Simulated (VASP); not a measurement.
# Zn (P6_3/mmc) in VASP: single point with PBE

Aim: the single point of Zn with PBE.

All numbers are computed with VASP 6.6.1; they aren't measurements. Logs are shortened: lines on timing, memory, paths and dates and some standing lists are left out, and cuts for length are marked.

### Step 1. The cell of the first run

The structure is hexagonal, space group P6_3/mmc (No. 194). Conventional cell: a = 2.717 Å, b = 2.717 Å, c = 5.044 Å, α = 90.00°, β = 90.00°, γ = 120.00°. Within 3.6 Å of Zn (site symmetry -6m2) lie 12 Zn at 2.72 to 2.97 Å.

### Step 2. Single point, PBE (16.12 Å³/atom)

INCAR

```
SYSTEM = Zn
PREC     = Accurate       ! precision mode
ENCUT    = 520            ! plane-wave cutoff, eV
EDIFF    = 1E-6           ! SCF threshold, eV
ISMEAR   = -1             ! smearing method
SIGMA    = 0.03           ! smearing width, eV
LREAL    = .False.        ! projectors in reciprocal space
LASPH    = .True.         ! aspherical terms in the spheres
NELM     = 100            ! most SCF steps
ALGO     = Normal         ! electronic algorithm
ISIF     = 2              ! what is computed and relaxed
LWAVE    = .False.        ! write WAVECAR
LCHARG   = .True.         ! write CHGCAR
GGA      = PE             ! functional
LELF     = .True.         ! ELF
LVHAR    = .True.       
NBANDS   = 19             ! bands
```

KPOINTS

```
regular mesh
0
Gamma
  18 18 8
  0 0 0
```

POSCAR

```
Zn
1.0
    2.7170622642      0.0000000000      0.0000000000
   -1.3585311321      2.3530449444      0.0000000000
    0.0000000000      0.0000000000      5.0437187487
Zn
2
Direct
    0.3333333333      0.6666666667      0.2500000000
    0.6666666667      0.3333333333      0.7500000000
```

Potentials or basis: VASP PAW PBE potentials, release 64 (Zn).

Run with:

```
cat potpaw_PBE.64/Zn/POTCAR > POTCAR
mpirun -np 1 vasp_std > vasp.out
```

OUTCAR:

```text
SYSTEM = Zn
   PREC = Accurate
   ENCUT = 520
   EDIFF = 1E-6
   ISMEAR = -1
   LREAL = .False.
   LASPH = .True.
   NELM = 100
   ISIF = 2
   GGA = PE

 ion  position               nearest neighbor table
   1  0.333  0.667  0.250-   2 2.97   2 2.97   2 2.97   2 2.97   2 2.97   2 2.97
   2  0.667  0.333  0.750-   1 2.97   1 2.97   1 2.97   1 2.97   1 2.97   1 2.97

  LATTYP: Found a hexagonal cell.
 ALAT       =     2.7170622642
 C/A-ratio  =     1.8563132745

  Lattice vectors:

 A1 = (   2.7170622642,   0.0000000000,   0.0000000000)
 A2 = (  -1.3585311321,   2.3530449444,   0.0000000000)
 A3 = (   0.0000000000,   0.0000000000,   5.0437187487)

Analysis of symmetry for initial positions (statically):
=====================================================================
 Subroutine PRICEL returns:
 Original cell was already a primitive cell.

 Routine SETGRP: Setting up the symmetry group for a
 hexagonal supercell.

 Subroutine GETGRP returns: Found 24 space group operations
 (whereof 12 operations were pure point group operations)
 out of a pool of 24 trial point group operations.

The static configuration has the point symmetry D_3d.
 The point group associated with its full space group is D_6h.

Analysis of symmetry for dynamics (positions and initial velocities):
=====================================================================
 Subroutine PRICEL returns:
 Original cell was already a primitive cell.

 Routine SETGRP: Setting up the symmetry group for a
 hexagonal supercell.

 Subroutine GETGRP returns: Found 24 space group operations
 (whereof 12 operations were pure point group operations)
 out of a pool of 24 trial point group operations.

The dynamic configuration has the point symmetry D_3d.
 The point group associated with its full space group is D_6h.

 Subroutine INISYM returns: Found 24 space group operations
 (whereof 12 operations are pure point group operations),
 and found     1 'primitive' translations

----------------------------------------------------------------------------------------

                                     Primitive cell

  volume of cell :      32.2464

  direct lattice vectors                    reciprocal lattice vectors
     2.717062264  0.000000000  0.000000000     0.368044565  0.212490629  0.000000000
    -1.358531132  2.353044944  0.000000000     0.000000000  0.424981258  0.000000000
     0.000000000  0.000000000  5.043718749     0.000000000  0.000000000  0.198266408

  length of vectors
     2.717062264  2.717062264  5.043718749     0.424981258  0.424981258  0.198266408

  position of ions in fractional coordinates (direct lattice)
     0.333333333  0.666666667  0.250000000
     0.666666667  0.333333333  0.750000000

  ion indices of the primitive-cell ions
   primitive index   ion index
                 1           1
                 2           2

----------------------------------------------------------------------------------------

 KPOINTS: regular mesh

Automatic generation of k-mesh.
 Grid dimensions read from file:
 generate k-points for:   18   18    8

 Generating k-lattice:

  Cartesian coordinates                     Fractional coordinates (reciprocal lattice)
     0.020446920  0.011805035  0.000000000     0.055555556 -0.000000000  0.000000000
     0.000000000  0.023610070  0.000000000     0.000000000  0.055555556  0.000000000
     0.000000000  0.000000000  0.024783301     0.000000000  0.000000000  0.125000000

  Length of vectors
     0.023610070  0.023610070  0.024783301

  Shift w.r.t. Gamma in fractional coordinates (k-lattice)
     0.000000000  0.000000000  0.000000000

 Subroutine IBZKPT returns following result:
 ===========================================

 Found    185 irreducible k-points:

 Following reciprocal coordinates:
            Coordinates               Weight
  0.000000  0.000000  0.000000      1.000000
  0.055556  0.000000  0.000000      6.000000
  0.111111  0.000000  0.000000      6.000000
  0.166667  0.000000  0.000000      6.000000
  0.222222  0.000000  0.000000      6.000000
  0.277778  0.000000  0.000000      6.000000
[... 16 lines left out ...]
  0.333333  0.111111  0.000000     12.000000
  0.388889  0.111111  0.000000     12.000000
 [... further k-points ...]
   k-points           NKPTS =    185   k-points in BZ     NKDIM =    185   number of bands    NBANDS=     19
   number of dos      NEDOS =    301   number of ions     NIONS =      2
   total plane-waves  NPLWV =  16000
   dimension x,y,z NGX =    20 NGY =   20 NGZ =   40
   dimension x,y,z NGXF=    40 NGYF=   40 NGZF=   80
   ions per type =               2
   NGX,Y,Z   is equivalent  to a cutoff of  12.24, 12.24, 13.18 a.u.
   NGXF,Y,Z  is equivalent  to a cutoff of  24.47, 24.47, 26.37 a.u.
 SYSTEM =  Zn
   PREC   = accura    normal or accurate (medium, high low for compatibility)
   ISTART =      0    job   : 0-new  1-cont  2-samecut
   ICHARG =      2    charge: 1-file 2-atom 10-const
   ISPIN  =      1    spin polarized calculation?
   LNONCOLLINEAR =      F non collinear calculations
   LSORBIT =      F    spin-orbit coupling
   LASPH  =      T    aspherical Exc in radial PAW
   ENCUT  =  520.0 eV  38.22 Ry    6.18 a.u.   5.05  5.05  9.38*2*pi/ulx,y,z
   NELM   =    100;   NELMIN=  2; NELMDL= -5     # of ELM steps
   EDIFF  = 0.1E-05   stopping-criterion for ELM
   LREAL  =      F    real-space projection
   EDIFFG = 0.1E-04   stopping-criterion for IOM
   NSW    =      0    number of steps for IOM
   IBRION =     -1    ionic relax: 0-MD 1-quasi-New 2-CG
   NFREE  =      0    steps in history (QN), initial steepest desc. (CG)
   ISIF   =      2    stress and relaxation
   ISYM   =      2    0-nonsym 1-usesym 2-fastsym
   POTIM  = 0.5000    time-step for ionic-motion
   TEBEG  =    0.0;   TEEND  =   0.0 temperature during run
   PSTRESS=    0.0 pullay stress
   NELECT =      24.0000    total number of electrons
   NUPDOWN=      -1.0000    fix difference up-down
   EMIN   =  10.00;   EMAX   =-10.00  energy-range for DOS
   EFERMI =   0.00;   METHOD = LEGACY
   ISMEAR =    -1;   SIGMA  =   0.03  broadening in eV -4-tet -1-fermi 0-gaus
   EFERMI_NEDOS =   21; number of points for ismear=-14 and -15
   IALGO  =     38    algorithm
   IMIX   =      4    mixing-type and parameters
     AMIX     =   0.40;   BMIX     =  1.00
     AMIX_MAG =   1.60;   BMIX_MAG =  1.00
  volume/ion in A,a.u.               =      16.12       108.80
  Fermi-wavevector in a.u.,A,eV,Ry     =   1.483605  2.803607 29.947572  2.201084
  Thomas-Fermi vector in A             =   2.597246
   LORBIT       =      0    0 simple, 1 ext, 2 COOP (PROOUT), +10 PAW based schemes
   GGA     = PE    functional components
[... 5 lines left out ...]
 non-spin polarized calculation
  energy-cutoff  :      520.00
  volume of cell :       32.25
 maximum number of plane-waves:       894
   NGX = 11   NGY = 11   NGZ = 19

 number of electron      23.9999988 magnetization

 Free energy of the ion-electron system (eV)
  ---------------------------------------------------
  ext. energy  EPLUGINS =         0.00000000
  ---------------------------------------------------
  free energy    TOTEN  =        -2.19335176 eV

  energy without entropy =       -2.19179192  energy(sigma->0) =       -2.19257184

 E-fermi :   2.8358     XC(G=0): -11.2507

 val. band max:        2.8228920069   @ k =   0.4444   0.0556   0.3750
 cond. band min:       2.8790965729   @ k =   0.4444   0.1111   0.5000
 fundamental gap:      0.0562045660
 Fermi energy:         2.8358342581

 k-point     1 :       0.0000    0.0000    0.0000
  band No.  band energies     occupation
      1      -7.2396      2.00000
      2      -5.6435      2.00000
      3      -5.0350      2.00000
      4      -4.8313      2.00000
      5      -4.8313      2.00000
      6      -4.7872      2.00000
[... 11 lines left out ...]
     18      21.0154      0.00000
     19      21.0154      0.00000

 k-point     2 :       0.0556    0.0000    0.0000
  band No.  band energies     occupation
      1      -7.1515      2.00000
      2      -5.6074      2.00000
      3      -5.0266      2.00000
      4      -4.8393      2.00000
      5      -4.8119      2.00000
      6      -4.7960      2.00000
[... 11 lines left out ...]
     18      20.3488      0.00000
     19      21.7495      0.00000

 k-point     3 :       0.1111    0.0000    0.0000
  band No.  band energies     occupation
      1      -6.8907      2.00000
      2      -5.5093      2.00000
      3      -5.0075      2.00000
      4      -4.8569      2.00000
      5      -4.8135      2.00000
      6      -4.7555      2.00000
[... 11 lines left out ...]
     18      19.7557      0.00000
     19      20.9766      0.00000

 k-point     4 :       0.1667    0.0000    0.0000
  band No.  band energies     occupation
      1      -6.4719      2.00000
      2      -5.3842      2.00000
      3      -4.9912      2.00000
      4      -4.8787      2.00000
      5      -4.7945      2.00000
      6      -4.6944      2.00000
[... 11 lines left out ...]
     18      18.5025      0.00000
     19      19.5005      0.00000

 k-point     5 :       0.2222    0.0000    0.0000
  band No.  band energies     occupation
      1      -5.9503      2.00000
      2      -5.3021      2.00000
      3      -4.9534      2.00000
      4      -4.8789      2.00000
      5      -4.8480      2.00000
      6      -4.6838      2.00000
[... 11 lines left out ...]
     18      17.8359      0.00000
     19      18.1930      0.00000
[... 334 lines left out ...]
      2      -5.2160      2.00000
      3      -5.0010      2.00000
      4      -4.9165      2.00000
      5      -4.8547      2.00000
      6      -4.7459      2.00000
[... 11 lines left out ...]
     18      16.4684      0.00000
     19      17.6970      0.00000

 k-point    22 :       0.2778    0.1111    0.0000
  band No.  band energies     occupation
      1      -5.2967      2.00000
      2      -5.2374      2.00000
      3      -5.1015      2.00000
      4      -4.8075      2.00000
      5      -4.7838      2.00000
      6      -4.7088      2.00000
[... 11 lines left out ...]
     18      15.8422      0.00000
     19      17.2281      0.00000

 k-point    23 :       0.3333    0.1111    0.0000
  band No.  band energies     occupation
      1      -5.3459      2.00000
      2      -5.2623      2.00000
      3      -5.1741      2.00000
      4      -4.8097      2.00000
      5      -4.7381      2.00000
      6      -4.6889      2.00000
[... 11 lines left out ...]
     18      15.3791      0.00000
     19      16.8611      0.00000

 k-point    24 :       0.3889    0.1111    0.0000
  band No.  band energies     occupation
      1      -5.3828      2.00000
      2      -5.2875      2.00000
      3      -5.2177      2.00000
      4      -4.8231      2.00000
      5      -4.7225      2.00000
      6      -4.6949      2.00000
[... 11 lines left out ...]
     18      15.0945      0.00000
     19      16.6343      0.00000

 [... further k-points ...]
[... 5 lines left out ...]
  --------------------------------------------------------------------------------------
  -------------------------------------------------------------------------------------
  Total       -0.8596655     -0.8596655     -0.4624331      0.0000000     -0.0000000      0.0000000
  in kB      -42.7129332    -42.7129332    -22.9762302      0.0000000     -0.0000000      0.0000000
  external PRESSURE =     -36.1340322 kB  Pullay stress =       0.0000000 kB

 VOLUME and BASIS-vectors are now :
 -----------------------------------------------------------------------------
  energy-cutoff  :      520.00
  volume of cell :       32.25
      direct lattice vectors                 reciprocal lattice vectors
     2.717062264  0.000000000  0.000000000     0.368044565  0.212490629  0.000000000
    -1.358531132  2.353044944  0.000000000     0.000000000  0.424981258  0.000000000
     0.000000000  0.000000000  5.043718749     0.000000000  0.000000000  0.198266408

 POSITION                                       TOTAL-FORCE (eV/Angst)
 -----------------------------------------------------------------------------------
     -0.00000      1.56870      1.26093         0.000000     -0.000000      0.000000
      1.35853      0.78435      3.78279        -0.000000      0.000000      0.000000
 -----------------------------------------------------------------------------------
    total drift:                                0.000000     -0.000000      0.000000

  FREE ENERGIE OF THE ION-ELECTRON SYSTEM (eV)
  ---------------------------------------------------
  free  energy   TOTEN  =        -2.1933517607 eV

  energy  without entropy=       -2.1917919226  energy(sigma->0) =       -2.19257184
```

It took 73 s on 1 thread of Intel Xeon Platinum 8259CL at 2.50GHz (Skylake/Cascade Lake), shared host; peak memory 0.21 GiB.

What came out:

```
Free energy            : -2.1934 eV
Pressure               : -3.6 GPa
Band gap on the k mesh : zero (bands 12 and 13 overlap by 4.65 eV)
```

Caveat: the cell stands under tension.

The gap in the log of VASP goes by the Fermi energy; the results here count the filled bands.